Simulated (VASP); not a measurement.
# Ir (Fm-3m) in VASP: a series of runs

Runs on Ir. Level: PBE. Tasks: single point.

Program: VASP 6.6.1. These are calculated values, not measurements. Logs are shortened: lines on timing, memory, paths and dates and some standing lists are left out, and cuts for length are marked.

### Step 1. The cell of the first run

Symmetry: Fm-3m, No. 225, cubic system. Conventional cell: a = 3.831 Å, b = 3.831 Å, c = 3.831 Å, α = 90.00°, β = 90.00°, γ = 90.00°. Ir (site symmetry m-3m) has 12 Ir at 2.71 Å within 3.6 Å.

### Step 2. Single point, PBE

The input, INCAR:

```
SYSTEM = Ir
  PREC = Accurate
  ENCUT = 500
  EDIFF = 1E-6
  ISMEAR = -1
  SIGMA = 0.03
  LREAL = .FALSE.
  LASPH = .TRUE.
  NELM = 120
  ALGO = Normal
  ISIF = 2
  LWAVE = .FALSE.
  LCHARG = .TRUE.
  GGA = PE
  LELF = .TRUE.
  LVHAR = .TRUE.
  NBANDS = 10
  GGA_COMPAT = .FALSE.
```

The input, KPOINTS:

```
Automatic mesh
0
G
  15 15 15
  0 0 0
```

The input, POSCAR:

```
Ir
1.0
    0.0000000000      1.9156000000      1.9156000000
    1.9156000000      0.0000000000      1.9156000000
    1.9156000000      1.9156000000      0.0000000000
Ir
1
Direct
    0.0000000000      0.0000000000      0.0000000000
```

Potentials or basis: VASP PAW PBE potentials, release 64 (Ir).

On the command line:

```
> cat potpaw_PBE.64/Ir/POTCAR > POTCAR
> mpirun -np 1 vasp_std > vasp.out
```

OUTCAR:

```text
SYSTEM = Ir
   PREC = Accurate
   ENCUT = 500
   EDIFF = 1E-6
   ISMEAR = -1
   LREAL = .FALSE.
   LASPH = .TRUE.
   NELM = 120
   ISIF = 2
   GGA = PE

 ion  position               nearest neighbor table
   1  0.000  0.000  0.000-

  LATTYP: Found a face centered cubic cell.
 ALAT       =     3.8312000000

  Lattice vectors:

 A1 = (   0.0000000000,   1.9156000000,   1.9156000000)
 A2 = (   1.9156000000,   0.0000000000,   1.9156000000)
 A3 = (   1.9156000000,   1.9156000000,   0.0000000000)

Analysis of symmetry for initial positions (statically):
=====================================================================
 Subroutine PRICEL returns:
 Original cell was already a primitive cell.

 Routine SETGRP: Setting up the symmetry group for a
 face centered cubic supercell.

 Subroutine GETGRP returns: Found 48 space group operations
 (whereof 48 operations were pure point group operations)
 out of a pool of 48 trial point group operations.

The static configuration has the point symmetry O_h .

Analysis of symmetry for dynamics (positions and initial velocities):
=====================================================================
 Subroutine PRICEL returns:
 Original cell was already a primitive cell.

 Routine SETGRP: Setting up the symmetry group for a
 face centered cubic supercell.

 Subroutine GETGRP returns: Found 48 space group operations
 (whereof 48 operations were pure point group operations)
 out of a pool of 48 trial point group operations.

The dynamic configuration has the point symmetry O_h .

 Subroutine INISYM returns: Found 48 space group operations
 (whereof 48 operations are pure point group operations),
 and found     1 'primitive' translations

----------------------------------------------------------------------------------------

                                     Primitive cell

  volume of cell :      14.0587

  direct lattice vectors                    reciprocal lattice vectors
     0.000000000  1.915600000  1.915600000    -0.261014826  0.261014826  0.261014826
     1.915600000  0.000000000  1.915600000     0.261014826 -0.261014826  0.261014826
     1.915600000  1.915600000  0.000000000     0.261014826  0.261014826 -0.261014826

  length of vectors
     2.709067500  2.709067500  2.709067500     0.452090940  0.452090940  0.452090940

  position of ions in fractional coordinates (direct lattice)
     0.000000000  0.000000000  0.000000000

  ion indices of the primitive-cell ions
   primitive index   ion index
                 1           1

----------------------------------------------------------------------------------------

 KPOINTS: Automatic mesh

Automatic generation of k-mesh.
 Grid dimensions read from file:
 generate k-points for:   15   15   15

 Generating k-lattice:

  Cartesian coordinates                     Fractional coordinates (reciprocal lattice)
    -0.017400988  0.017400988  0.017400988     0.066666667  0.000000000  0.000000000
     0.017400988 -0.017400988  0.017400988     0.000000000  0.066666667  0.000000000
     0.017400988  0.017400988 -0.017400988     0.000000000  0.000000000  0.066666667

  Length of vectors
     0.030139396  0.030139396  0.030139396

  Shift w.r.t. Gamma in fractional coordinates (k-lattice)
     0.000000000  0.000000000  0.000000000

 Subroutine IBZKPT returns following result:
 ===========================================

 Found    120 irreducible k-points:

 Following reciprocal coordinates:
            Coordinates               Weight
  0.000000  0.000000  0.000000      1.000000
  0.066667  0.000000  0.000000      8.000000
  0.133333  0.000000  0.000000      8.000000
  0.200000  0.000000  0.000000      8.000000
  0.266667  0.000000  0.000000      8.000000
  0.333333  0.000000  0.000000      8.000000
[... 16 lines left out ...]
  0.133333  0.133333  0.000000      6.000000
  0.200000  0.133333  0.000000     24.000000
 [... further k-points ...]
   k-points           NKPTS =    120   k-points in BZ     NKDIM =    120   number of bands    NBANDS=     10
   number of dos      NEDOS =    301   number of ions     NIONS =      1
   total plane-waves  NPLWV =   8000
   dimension x,y,z NGX =    20 NGY =   20 NGZ =   20
   dimension x,y,z NGXF=    40 NGYF=   40 NGZF=   40
   ions per type =               1
   NGX,Y,Z   is equivalent  to a cutoff of  12.27, 12.27, 12.27 a.u.
   NGXF,Y,Z  is equivalent  to a cutoff of  24.55, 24.55, 24.55 a.u.
 SYSTEM =  Ir
   PREC   = accura    normal or accurate (medium, high low for compatibility)
   ISTART =      0    job   : 0-new  1-cont  2-samecut
   ICHARG =      2    charge: 1-file 2-atom 10-const
   ISPIN  =      1    spin polarized calculation?
   LNONCOLLINEAR =      F non collinear calculations
   LSORBIT =      F    spin-orbit coupling
   LASPH  =      T    aspherical Exc in radial PAW
   ENCUT  =  500.0 eV  36.75 Ry    6.06 a.u.   4.94  4.94  4.94*2*pi/ulx,y,z
   NELM   =    120;   NELMIN=  2; NELMDL= -5     # of ELM steps
   EDIFF  = 0.1E-05   stopping-criterion for ELM
   LREAL  =      F    real-space projection
   EDIFFG = 0.1E-04   stopping-criterion for IOM
   NSW    =      0    number of steps for IOM
   IBRION =     -1    ionic relax: 0-MD 1-quasi-New 2-CG
   NFREE  =      0    steps in history (QN), initial steepest desc. (CG)
   ISIF   =      2    stress and relaxation
   ISYM   =      2    0-nonsym 1-usesym 2-fastsym
   POTIM  = 0.5000    time-step for ionic-motion
   TEBEG  =    0.0;   TEEND  =   0.0 temperature during run
   PSTRESS=    0.0 pullay stress
   NELECT =       9.0000    total number of electrons
   NUPDOWN=      -1.0000    fix difference up-down
   EMIN   =  10.00;   EMAX   =-10.00  energy-range for DOS
   EFERMI =   0.00;   METHOD = LEGACY
   ISMEAR =    -1;   SIGMA  =   0.03  broadening in eV -4-tet -1-fermi 0-gaus
   EFERMI_NEDOS =   21; number of points for ismear=-14 and -15
   IALGO  =     38    algorithm
   IMIX   =      4    mixing-type and parameters
     AMIX     =   0.40;   BMIX     =  1.00
     AMIX_MAG =   1.60;   BMIX_MAG =  1.00
  volume/ion in A,a.u.               =      14.06        94.87
  Fermi-wavevector in a.u.,A,eV,Ry     =   1.410937  2.666284 27.085691  1.990742
  Thomas-Fermi vector in A             =   2.532839
   LORBIT       =      0    0 simple, 1 ext, 2 COOP (PROOUT), +10 PAW based schemes
   GGA     = PE    functional components
   LHFCALC =     F    Hartree Fock is set to
   AEXX    =    0.0000 exact exchange contribution
   IVDW    =     0    specifies the selected vdW correction
   LEPSILON=     F    determine dielectric tensor
   LRPA    =     F    only Hartree local field effects (RPA)
 non-spin polarized calculation
  energy-cutoff  :      500.00
  volume of cell :       14.06
 maximum number of plane-waves:       366
   NGX =  9   NGY =  9   NGZ =  9

 number of electron       9.0000000 magnetization

 Free energy of the ion-electron system (eV)
  ---------------------------------------------------
  ext. energy  EPLUGINS =         0.00000000
  ---------------------------------------------------
  free energy    TOTEN  =        -8.83968499 eV

  energy without entropy =       -8.83642627  energy(sigma->0) =       -8.83805563

 E-fermi :  10.5815     XC(G=0): -14.0260

 val. band max:       10.5740459871   @ k =  -0.3333   0.2667   0.0667
 cond. band min:      10.5966976201   @ k =  -0.3333   0.2000   0.0667
 fundamental gap:      0.0226516330
 Fermi energy:        10.5814531382

 k-point     1 :       0.0000    0.0000    0.0000
  band No.  band energies     occupation
      1      -0.6716      2.00000
      2       6.5911      2.00000
      3       6.5911      2.00000
      4       6.5911      2.00000
      5       9.3072      2.00000
      6       9.3072      2.00000
      7      24.8281      0.00000
      8      30.4530      0.00000
      9      30.4530      0.00000
     10      30.4530      0.00000

 k-point     2 :       0.0667    0.0000    0.0000
  band No.  band energies     occupation
      1      -0.4729      2.00000
      2       6.4851      2.00000
      3       6.6772      2.00000
      4       6.6772      2.00000
      5       9.2518      2.00000
      6       9.2518      2.00000
      7      25.1721      0.00000
      8      29.4379      0.00000
      9      30.7812      0.00000
     10      30.7812      0.00000

 k-point     3 :       0.1333    0.0000    0.0000
  band No.  band energies     occupation
      1       0.0926      2.00000
      2       6.2337      2.00000
      3       6.8859      2.00000
      4       6.8859      2.00000
      5       9.1534      2.00000
      6       9.1534      2.00000
      7      26.0686      0.00000
      8      27.6316      0.00000
      9      31.7222      0.00000
     10      31.7222      0.00000

 k-point     4 :       0.2000    0.0000    0.0000
  band No.  band energies     occupation
      1       0.9124      2.00000
      2       6.0249      2.00000
      3       7.0520      2.00000
      4       7.0520      2.00000
      5       9.2146      2.00000
      6       9.2146      2.00000
      7      25.6986      0.00000
      8      27.1573      0.00000
      9      33.1426      0.00000
     10      33.1426      0.00000

 k-point     5 :       0.2667    0.0000    0.0000
  band No.  band energies     occupation
      1       1.7317      2.00000
      2       6.1685      2.00000
      3       7.0058      2.00000
      4       7.0058      2.00000
      5       9.6244      2.00000
      6       9.6244      2.00000
      7      23.8615      0.00000
      8      27.1835      0.00000
      9      34.5348      0.00000
     10      34.5354      0.00000

 k-point     6 :       0.3333    0.0000    0.0000
  band No.  band energies     occupation
      1       2.2179      2.00000
      2       6.8111      2.00000
      3       6.8111      2.00000
      4       6.9835      2.00000
      5      10.2861      1.99989
      6      10.2861      1.99989
      7      21.8458      0.00000
      8      26.0422      0.00000
      9      33.1974      0.00000
     10      33.1974      0.00000
[... 183 lines left out ...]
 k-point    21 :      -0.1333    0.0667    0.0000
  band No.  band energies     occupation
      1       0.5123      2.00000
      2       6.0152      2.00000
      3       7.0459      2.00000
      4       7.0487      2.00000
      5       8.7825      2.00000
      6       9.4663      2.00000
      7      26.6671      0.00000
      8      27.0729      0.00000
      9      31.1584      0.00000
     10      33.0008      0.00000

 k-point    22 :      -0.0667    0.0667    0.0000
  band No.  band energies     occupation
      1      -0.1502      2.00000
      2       6.2955      2.00000
      3       6.7979      2.00000
      4       6.8536      2.00000
      5       9.0145      2.00000
      6       9.3416      2.00000
      7      25.7128      0.00000
      8      28.5577      0.00000
      9      30.6527      0.00000
     10      31.6185      0.00000

 k-point    23 :       0.1333    0.1333    0.0000
  band No.  band energies     occupation
      1       0.3544      2.00000
      2       5.8505      2.00000
      3       7.1872      2.00000
      4       7.1872      2.00000
      5       8.4577      2.00000
      6       9.6130      2.00000
      7      26.5865      0.00000
      8      28.7685      0.00000
      9      30.6697      0.00000
     10      30.6697      0.00000

 k-point    24 :       0.2000    0.1333    0.0000
  band No.  band energies     occupation
      1       0.9886      2.00000
      2       5.5298      2.00000
      3       7.3799      2.00000
      4       7.4798      2.00000
      5       8.2797      2.00000
      6       9.7783      2.00000
      7      27.5539      0.00000
      8      27.6445      0.00000
      9      30.7646      0.00000
     10      31.2912      0.00000

 [... further k-points ...]

------------------------ aborting loop because EDIFF is reached ----------------------------------------

  FORCE on cell =-STRESS in cart. coord.  units (eV):
  Direction    XX          YY          ZZ          XY          YZ          ZX
  --------------------------------------------------------------------------------------
  -------------------------------------------------------------------------------------
  Total        1.0570487      1.0570487      1.0570487      0.0000000      0.0000000      0.0000000
  in kB      120.4650608    120.4650608    120.4650608      0.0000000      0.0000000      0.0000000
  external PRESSURE =     120.4650608 kB  Pullay stress =       0.0000000 kB

 VOLUME and BASIS-vectors are now :
 -----------------------------------------------------------------------------
  energy-cutoff  :      500.00
  volume of cell :       14.06
      direct lattice vectors                 reciprocal lattice vectors
     0.000000000  1.915600000  1.915600000    -0.261014826  0.261014826  0.261014826
     1.915600000  0.000000000  1.915600000     0.261014826 -0.261014826  0.261014826
     1.915600000  1.915600000  0.000000000     0.261014826  0.261014826 -0.261014826

 POSITION                                       TOTAL-FORCE (eV/Angst)
 -----------------------------------------------------------------------------------
      0.00000      0.00000      0.00000         0.000000      0.000000      0.000000
 -----------------------------------------------------------------------------------
    total drift:                                0.000000      0.000000     -0.000000

  FREE ENERGIE OF THE ION-ELECTRON SYSTEM (eV)
  ---------------------------------------------------
  free  energy   TOTEN  =        -8.8396849853 eV

  energy  without entropy=       -8.8364262700  energy(sigma->0) =       -8.83805563
```

Run time: 13 s. Hardware: 1 thread of Intel Xeon 8481C, shared host; peak memory 0.14 GiB.

What came out:

```
Free energy            : -8.8397 eV
Pressure               : 12.0 GPa
Band gap on the k mesh : zero (an odd number of electrons rules out a gap without spin polarisation)
```

Levels at points of the mesh, in eV from the Fermi level:
```tsv
k point	band 1	band 2	band 3	band 4	band 5	band 6	band 7	band 8	band 9
(0.00, 0.00, 0.00)	-11.25	-3.99	-3.99	-3.99	-1.27	-1.27	14.25	19.87	19.87
```

Caveat: the cell stands under pressure; spin-orbit coupling is left out, which moves the levels of the heavy elements.

### Step 3. Single point, PBE, collinear spin

The input, INCAR:

```
SYSTEM = Ir
PREC     = Accurate       ! precision mode
ENCUT    = 500            ! plane-wave cutoff, eV
EDIFF    = 1E-6           ! SCF threshold, eV
ISMEAR   = -1             ! smearing method
SIGMA    = 0.03           ! smearing width, eV
LREAL    = .False.        ! projectors in reciprocal space
LASPH    = .True.         ! aspherical terms in the spheres
NELM     = 200            ! most SCF steps
ALGO     = Normal         ! electronic algorithm
ISIF     = 2              ! what is computed and relaxed
LWAVE    = .False.        ! write WAVECAR
LCHARG   = .True.         ! write CHGCAR
ISPIN    = 2              ! spin polarisation
MAGMOM   = 1.4            ! initial moments
LORBIT   = 11             ! projections on sites
NUPDOWN  = 1.4            ! fixed moment
LMAXMIX  = 4              ! l up to which the mixer works
GGA      = PE             ! functional
LELF     = .True.         ! ELF
LVHAR    = .True.       
NBANDS   = 14             ! bands
GGA_COMPAT= .False.
```

The input, KPOINTS:

```
Automatic mesh
0
Gamma
  15 15 15
  0 0 0
```

POSCAR is that of step 2.

Potentials or basis: VASP PAW PBE potentials, release 64 (Ir).

On the command line:

```
> cat potpaw_PBE.64/Ir/POTCAR > POTCAR
> mpirun -np 1 vasp_std > vasp.out
```

Run time: 42 s. Hardware: 1 thread of Intel Xeon (Emerald Rapids), shared host; peak memory 0.16 GiB.

It converged, with:

| Property | Result |
| --- | --- |
| Free energy | -8.1711 eV |
| Pressure | 32.0 GPa |
| Net moment | 1.40 μB per cell |
| Site moments | Ir +1.37 μB |
| Valence electrons inside the program's atomic spheres | Ir 8.44 |

Caveat: the cell stands under pressure; spin-orbit coupling is left out, which moves the levels of the heavy elements; the total moment is fixed, so each spin has its own Fermi level and the state may be an excited one.

### Step 4. Single point, PBE

The input, INCAR:

```
PREC = Accurate ; ENCUT = 500
EDIFF = 1E-6 ; ISMEAR = -1
SIGMA = 0.03 ; LREAL = F
LASPH = T ; NELM = 120
ALGO = Normal ; ISIF = 2
LWAVE = F ; LCHARG = T
GGA = PE ; LELF = T
LVHAR = T ; NBANDS = 10
GGA_COMPAT = F
```

The input, KPOINTS:

```
regular mesh
0
Gamma
  15 15 15
```

POSCAR is that of step 3.

On the command line:

```
> cat potpaw_PBE.64/Ir/POTCAR > POTCAR
> mpirun -np 1 vasp_std > vasp.out
```

It took 11 s on 1 thread of Intel Xeon 8481C, shared host; peak memory 0.14 GiB.

It converged, with:

```yaml
Free_energy: -8.8397 eV
Pressure: 12.0 GPa
Band_gap_on_the_k_mesh: zero (an odd number of electrons rules out a gap without spin polarisation)
```

Levels at points of the mesh, in eV from the Fermi level:
```
           k point  band 1  band 2  band 3  band 4  band 5  band 6  band 7  band 8
(0.00, 0.00, 0.00)  -11.25   -3.99   -3.99   -3.99   -1.27   -1.27   14.25   19.87
```

Caveat: the cell stands under pressure; spin-orbit coupling is left out, which moves the levels of the heavy elements.

The gap in the log of VASP goes by the Fermi energy; the results here count the filled bands.